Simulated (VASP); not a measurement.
# GaN (P1) in VASP: further runs

Runs on GaN. Level: LDA. Tasks: single point.

Everything below comes from runs of VASP 6.6.1. Logs are shortened: lines on timing, memory, paths and dates and some standing lists are left out, and cuts for length are marked.

### Step 1. The cell of the first run

The typed cell holds 8 atoms: a = 5.110 Å, b = 4.070 Å, c = 4.406 Å, α = 88.14°, β = 95.48°, γ = 90.24°.

### Step 2. Single point, LDA (atoms moved at random and the cell strained at random)

INCAR reads:

```
  PREC = Accurate
  ENCUT = 520
  EDIFF = 1E-6
  ISMEAR = 0
  SIGMA = 0.05
  LREAL = False
  LASPH = True
  NELM = 100
  ALGO = Normal
  ISIF = 2
  LWAVE = False
  LCHARG = False
  GGA = CA
  NBANDS = 46
```

KPOINTS reads:

```
Automatic mesh
0
Gamma
  6 6 6
```

POSCAR reads:

```
GaN
1.0
    5.1049014209      0.0078483290      0.2261428592
   -0.0078483290     -4.0697651184     -0.0686800096
   -0.2261428592     -0.0686800096     -4.3992459713
Ga N
4 4
Direct
   -0.0113150955      0.5081611080      0.5008188595
    0.4961488283     -0.0211960280      0.4935965753
    0.5002303159      0.5008702256      0.0073740337
    0.0141499173      0.0007893679     -0.0069916048
    0.7681466393      0.7555144503      0.7512357821
    0.2631500565      0.2321254575      0.7460082876
    0.2237874663      0.7621529372      0.2540801600
    0.7457018719      0.2615824815      0.2538779066
```

Potentials or basis: VASP PAW LDA potentials, release 64 (Ga_d, N).

Run with:

```sh
cat potpaw_LDA.64/Ga_d/POTCAR potpaw_LDA.64/N/POTCAR > POTCAR
mpirun -np 1 vasp_std > vasp.out
```

OUTCAR:

```text
PREC = Accurate
   ENCUT = 520
   EDIFF = 1E-6
   ISMEAR = 0
   LREAL = False
   LASPH = True
   NELM = 100
   ISIF = 2
   GGA = CA

 ion  position               nearest neighbor table
   1  0.989  0.508  0.501-   8 1.88   5 1.95   7 1.96   6 2.01
   2  0.496  0.979  0.494-   7 1.90   5 1.92   6 2.01   8 2.06
   3  0.500  0.501  0.007-   8 1.84   6 1.95   5 2.10   7 2.17
   4  0.014  0.001  0.993-   7 1.76   5 1.87   6 1.97   8 2.17
   5  0.768  0.756  0.751-   4 1.87   2 1.92   1 1.95   3 2.10
   6  0.263  0.232  0.746-   3 1.95   4 1.97   1 2.01   2 2.01
   7  0.224  0.762  0.254-   4 1.76   2 1.90   1 1.96   3 2.17
   8  0.746  0.262  0.254-   3 1.84   1 1.88   2 2.06   4 2.17

  LATTYP: Found a triclinic cell.
 ALAT       =     4.4055899324
 B/A-ratio  =     1.1598705375
 C/A-ratio  =     0.9239062683
 COS(alpha) =     0.0042086959
 COS(beta)  =     0.0325349524
 COS(gamma) =     0.0954964629

  Lattice vectors:

 A1 = (   0.2261428592,   0.0686800096,   4.3992459713)
 A2 = (   5.1049014209,   0.0078483290,   0.2261428592)
 A3 = (   0.0078483290,   4.0697651184,   0.0686800096)

Analysis of symmetry for initial positions (statically):
=====================================================================
 Subroutine PRICEL returns:
 Original cell was already a primitive cell.

 Routine SETGRP: Setting up the symmetry group for a
 triclinic supercell.

 Subroutine GETGRP returns: Found  1 space group operations
 (whereof  1 operations were pure point group operations)
 out of a pool of  2 trial point group operations.

The static configuration has the point symmetry C_1 .

Analysis of symmetry for dynamics (positions and initial velocities):
=====================================================================
 Subroutine PRICEL returns:
 Original cell was already a primitive cell.

 Routine SETGRP: Setting up the symmetry group for a
 triclinic supercell.

 Subroutine GETGRP returns: Found  1 space group operations
 (whereof  1 operations were pure point group operations)
 out of a pool of  2 trial point group operations.

The dynamic configuration has the point symmetry C_1 .

 Subroutine INISYM returns: Found  1 space group operations
 (whereof  1 operations are pure point group operations),
[... 104 lines left out ...]
   LSORBIT =      F    spin-orbit coupling
   LASPH  =      T    aspherical Exc in radial PAW
   ENCUT  =  520.0 eV  38.22 Ry    6.18 a.u.   9.50  7.57  8.19*2*pi/ulx,y,z
   NELM   =    100;   NELMIN=  2; NELMDL= -5     # of ELM steps
   EDIFF  = 0.1E-05   stopping-criterion for ELM
   LREAL  =      F    real-space projection
   EDIFFG = 0.1E-04   stopping-criterion for IOM
   NSW    =      0    number of steps for IOM
   IBRION =     -1    ionic relax: 0-MD 1-quasi-New 2-CG
   NFREE  =      0    steps in history (QN), initial steepest desc. (CG)
   ISIF   =      2    stress and relaxation
   ISYM   =      2    0-nonsym 1-usesym 2-fastsym
   POTIM  = 0.5000    time-step for ionic-motion
   TEBEG  =    0.0;   TEEND  =   0.0 temperature during run
   PSTRESS=    0.0 pullay stress
   NELECT =      72.0000    total number of electrons
   NUPDOWN=      -1.0000    fix difference up-down
   EMIN   =  10.00;   EMAX   =-10.00  energy-range for DOS
   EFERMI =   0.00;   METHOD = LEGACY
   ISMEAR =     0;   SIGMA  =   0.05  broadening in eV -4-tet -1-fermi 0-gaus
   EFERMI_NEDOS =   21; number of points for ismear=-14 and -15
   IALGO  =     38    algorithm
   IMIX   =      4    mixing-type and parameters
     AMIX     =   0.40;   BMIX     =  1.00
     AMIX_MAG =   1.60;   BMIX_MAG =  1.00
  volume/ion in A,a.u.               =      11.40        76.90
  Fermi-wavevector in a.u.,A,eV,Ry     =   1.513244  2.859617 31.156086  2.289908
  Thomas-Fermi vector in A             =   2.623061
   LORBIT       =      0    0 simple, 1 ext, 2 COOP (PROOUT), +10 PAW based schemes
   GGA     = CA    functional components
   LHFCALC =     F    Hartree Fock is set to
   AEXX    =    0.0000 exact exchange contribution
   IVDW    =     0    specifies the selected vdW correction
   LEPSILON=     F    determine dielectric tensor
   LRPA    =     F    only Hartree local field effects (RPA)
 non-spin polarized calculation
 Gauss-broadening in eV      SIGMA  =   0.05
  energy-cutoff  :      520.00
  volume of cell :       91.17
 maximum number of plane-waves:      2477
 NGX is ok and might be reduce to    40
   NGX = 19   NGY = 15   NGZ = 17

 number of electron      72.0000022 magnetization

 Free energy of the ion-electron system (eV)
  ---------------------------------------------------
  ext. energy  EPLUGINS =         0.00000000
  ---------------------------------------------------
  free energy    TOTEN  =       -53.59621804 eV

  energy without entropy =      -53.59621804  energy(sigma->0) =      -53.59621804

 E-fermi :   5.8196     XC(G=0): -12.1669

 val. band max:        5.5481869190   @ k =   0.0000   0.0000   0.0000
 cond. band min:       6.4681434133   @ k =   0.0000   0.0000   0.0000
 fundamental gap:      0.9199564942
 Fermi energy:         5.8195789677

 k-point     1 :       0.0000    0.0000    0.0000
  band No.  band energies     occupation
      1     -10.8557      2.00000
      2      -9.9579      2.00000
      3      -9.7551      2.00000
      4      -9.6489      2.00000
      5      -8.7483      2.00000
      6      -8.6521      2.00000
[... 1165 lines left out ...]
     45      13.4447      0.00000
     46      14.4061      0.00000

 [... further k-points ...]
[... 5 lines left out ...]
  --------------------------------------------------------------------------------------
  -------------------------------------------------------------------------------------
  Total      -13.6287025      4.6977000      4.8812443      0.4106773     -3.7879568     -8.7468042
  in kB     -239.5162968     82.5592693     85.7849505      7.2174082    -66.5710761   -153.7198535
  external PRESSURE =     -23.7240257 kB  Pullay stress =       0.0000000 kB

 VOLUME and BASIS-vectors are now :
 -----------------------------------------------------------------------------
  energy-cutoff  :      520.00
  volume of cell :       91.17
      direct lattice vectors                 reciprocal lattice vectors
     5.104901421  0.007848329  0.226142859     0.196337443 -0.000208360 -0.010089456
    -0.007848329 -4.069765118 -0.068680010     0.000208360 -0.245779400  0.003826340
    -0.226142859 -0.068680010 -4.399245971     0.010089456  0.003826340 -0.227890065

 POSITION                                       TOTAL-FORCE (eV/Angst)
 -----------------------------------------------------------------------------------
      4.92989     -2.09473     -2.01454         0.796578      0.361960     -0.405831
      2.41349     -4.01351     -2.12648         0.471352     -1.292830     -0.392577
      2.54803     -2.03500      0.04628        -0.496773     -0.386423      0.973493
     -0.15233     -0.07130     -4.36534        -1.677753     -2.010548      0.912793
      3.74550     -3.12033     -3.18305        -1.279291      0.658340      0.058184
      1.17283     -0.99387     -3.23831        -0.271866     -0.898904      0.004578
      1.07897     -3.11748     -1.11950         2.336583      2.143212     -1.038864
      3.74727     -1.07616     -0.96620         0.121170      1.425192     -0.111777
 -----------------------------------------------------------------------------------
    total drift:                               -0.000014     -0.000699      0.000799

  FREE ENERGIE OF THE ION-ELECTRON SYSTEM (eV)
  ---------------------------------------------------
  free  energy   TOTEN  =       -53.5962180428 eV

  energy  without entropy=      -53.5962180428  energy(sigma->0) =      -53.59621804
```

stdout:

```text
POSCAR found type information on POSCAR GaN
 POSCAR found :  2 types and       8 ions
 scaLAPACK will be used
 LDA part: xc-table for (Slater(with rela. corr.)+CA(PZ))
 , standard interpolation
 POSCAR, INCAR and KPOINTS ok, starting setup
 FFT: planning ... GRIDC
 FFT: planning ... GRID_SOFT
 FFT: planning ... GRID
 WAVECAR not read
 entering main loop
```

It took 3.1 min on 1 thread of Intel Xeon Platinum 8481C at 2.70GHz (Sapphire Rapids), shared host; peak memory 0.41 GiB.

Results:

- Free energy: -53.5962 eV
- Pressure: -2.4 GPa
- Largest force: 3.336 eV/Å
- Band gap on the k mesh: 0.92 eV

Forces on the atoms (eV/Å):
```
Ga   0.797  0.362 -0.406
Ga   0.471 -1.293 -0.393
Ga  -0.497 -0.386  0.973
Ga  -1.678 -2.011  0.913
N   -1.279  0.658  0.058
N   -0.272 -0.899  0.005
N    2.337  2.143 -1.039
N    0.121  1.425 -0.112
```

Stress tensor (GPa, compression positive):
```
-23.95   0.72 -15.37
  0.72   8.26  -6.66
-15.37  -6.66   8.58
```

Caveat: the cell differs from its parent crystal (atoms moved at random and the cell strained at random); forces of over 1 eV/Å act on the atoms, so gaps and moduli don't describe the material at rest.

### Step 3. Single point, LDA (atoms moved at random and the cell strained at random)

INCAR reads:

```
SYSTEM = GaN
PREC = Accurate
ENCUT = 520
EDIFF = 1E-6
ISMEAR = 0
SIGMA = 0.05
LREAL = .False.
LASPH = .True.
NELM = 60
ALGO = Normal
ISIF = 2
LWAVE = .False.
LCHARG = .False.
GGA = CA
NBANDS = 46
```

KPOINTS reads:

```
Automatic mesh
0
Gamma
  6 6 6
  0 0 0
```

POSCAR reads:

```
GaN
1.0
    4.4398565663      0.0191241885     -0.2047514973
   -0.0191241885     -4.5080441796     -0.1123816746
    0.2047514973     -0.1123816746     -4.5010002746
Ga N
4 4
Direct
   -0.0024730636      0.5620411241      0.4452093680
    0.5463016406     -0.0257104903      0.5649738321
    0.4118874625      0.5377423259      0.0383447974
    0.0009935085     -0.0000165680      0.0395389651
    0.7542095879      0.8059213233      0.6265622290
    0.3481103975      0.1460130175      0.7108496792
    0.1709161265      0.7563888251      0.3630936166
    0.7700543401      0.2176204423      0.2114275124
```

Potentials or basis: VASP PAW LDA potentials, release 64 (Ga_d, N).

Run with:

```sh
cat potpaw_LDA.64/Ga_d/POTCAR potpaw_LDA.64/N/POTCAR > POTCAR
mpirun -np 1 vasp_std > vasp.out
```

Run time: 6 min. Hardware: 1 thread of Intel Xeon Platinum 8259CL at 2.50GHz (Skylake/Cascade Lake), shared host; peak memory 0.41 GiB.

Results (log left out):

| Property | Result |
| --- | --- |
| Free energy | -13.0226 eV |
| Pressure | 149.6 GPa |
| Largest force | 86.527 eV/Å |
| Band gap on the k mesh | 0.19 eV, indirect (least direct gap 0.38 eV) |

Forces on the atoms (eV/Å):
```
Ga  -52.518  64.904 -22.721
Ga  -20.914 -15.902  32.060
Ga    3.329   2.518   1.829
Ga    5.825   2.849   6.309
N    42.529  37.914 -19.611
N   -28.622 -25.872 -21.371
N    55.656 -58.650  26.906
N    -5.284  -7.761  -3.402
```

Stress tensor (GPa, compression positive):
```
210.40  31.73  53.47
 31.73 188.87 -26.02
 53.47 -26.02  49.40
```

Levels at points of the mesh, in eV from the valence-band top:
| k point | band 33 | band 34 | band 35 | band 36 | band 37 | band 38 | band 39 | band 40 |
| --- | --- | --- | --- | --- | --- | --- | --- | --- |
| (0.00, 0.00, 0.00) | -2.16 | -1.82 | -0.66 | -0.29 | 0.19 | 1.68 | 2.42 | 2.82 |
| (0.50, 0.00, 0.00) | -2.35 | -1.56 | -1.04 | -0.56 | 0.87 | 1.73 | 3.67 | 4.13 |
| (0.00, 0.50, 0.00) | -2.39 | -2.01 | -0.94 | -0.15 | 1.14 | 2.21 | 2.92 | 4.01 |
| (0.50, 0.50, 0.00) | -2.21 | -1.47 | -0.64 | -0.08 | 1.09 | 2.60 | 3.37 | 4.02 |
| (0.00, 0.00, 0.50) | -2.71 | -2.23 | -1.47 | -0.44 | 1.68 | 2.72 | 2.75 | 4.06 |
| (0.50, 0.00, 0.50) | -2.15 | -1.34 | -0.55 | -0.05 | 0.73 | 2.06 | 3.52 | 4.25 |
| (0.00, 0.50, 0.50) | -2.04 | -1.17 | -0.49 | -0.13 | 0.88 | 3.06 | 3.57 | 4.10 |
| (0.50, 0.50, 0.50) | -1.20 | -0.87 | -0.47 | -0.13 | 0.83 | 2.33 | 3.16 | 3.75 |

Caveat: the cell differs from its parent crystal (atoms moved at random and the cell strained at random); forces of over 1 eV/Å act on the atoms, so gaps and moduli don't describe the material at rest. A k mesh can miss the band edges.
